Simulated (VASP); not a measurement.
A run of VASP 6.6.1:

Contents of INCAR:

```
PREC     = Accurate       # precision mode
ENCUT    = 520            # plane-wave cutoff, eV
EDIFF    = 1E-6           # SCF threshold, eV
ISMEAR   = -1             # smearing method
SIGMA    = 0.01           # smearing width, eV
LREAL    = False          # projectors in reciprocal space
LASPH    = True           # aspherical terms in the spheres
NELM     = 200            # most SCF steps
ALGO     = Normal         # electronic algorithm
ISIF     = 2              # what is computed and relaxed
LWAVE    = False          # write WAVECAR
LCHARG   = False          # write CHGCAR
ISPIN    = 2              # spin polarisation
MAGMOM   = 0.01 0.1 0.06 0 0.01 0.08 0.02 0.01 0.01 0.01 0.02 0.01 0.02 0 0.02 0 0 0.01 0 0.01 0 0 0.01 0 0.01 # initial moments
LORBIT   = 11             # projections on sites
NUPDOWN  = 1.0            # fixed moment
LMAXMIX  = 4              # l up to which the mixer works
GGA      = PE             # functional
NBANDS   = 112            # bands
GGA_COMPAT= False
```

KPOINTS

```
regular mesh
0
Gamma
  1 1 1
```

The input POSCAR:

```
Hf8AlO16
1.0
    0.0000000000      5.0697034800      5.1017273300
    5.2943205200      0.0000000000      5.1017273300
    5.2943205200      5.0697034800      0.0000000000
Hf O Al
8 16 1
Direct
    0.2379884367      0.0162084100      0.0083888919
    0.6959738354      0.5426848759      0.5799439822
    0.3071158645      0.4184146785      0.9505821498
    0.7752513567      0.9942630482      0.4826803991
    0.2323704877      0.0362052145      0.4751663562
    0.7092989855      0.5317491126      0.0329195712
    0.2277814065      0.4993915215      0.4796181513
    0.7517705060      1.0095029645      0.9412344269
    0.0145929885      0.3047041622      0.0802326758
    0.5329177049      0.8646452260      0.5335426948
    0.4201441639      0.4738587306      0.6251721985
    0.9060316974      0.9533630500      0.1567890418
    0.1739716397      0.3655926729      0.3020867747
    0.6047634860      0.9024995452      0.8370989481
    0.3351798250      0.6673739513      0.1231639439
    0.8616177955      0.1537943708      0.5994783079
    0.1279889095      0.8586739743      0.4145793118
    0.6442883739      0.3334214638      0.9231263736
    0.4156683899      0.0676404662      0.1357829940
    0.8873974490      0.5863181210      0.6925604384
    0.1863691562      0.1600768386      0.7072716687
    0.7135827524      0.6605410583      0.2272841087
    0.0594269147      0.7331769896      0.8998954637
    0.5762475062      0.2905291194      0.3386239489
    0.9905173826      0.6557934562      0.2013901962
```

Potentials or basis: VASP PAW PBE potentials, release 64 (Hf_pv, O, Al).

Launch:

```sh
$ cat potpaw_PBE.64/Hf_pv/POTCAR potpaw_PBE.64/O/POTCAR potpaw_PBE.64/Al/POTCAR > POTCAR
$ mpirun -np 1 vasp_gam > vasp.out
```

Hardware: 1 thread of Intel Xeon 8481C, with other jobs on the host.

Task: Estimate the wall time of this run.

Result: Wall time 2.7 min on 1 thread of Intel Xeon 8481C (shared host), peak memory 0.53 GiB. Counts: scf iterations 17, k points 1.
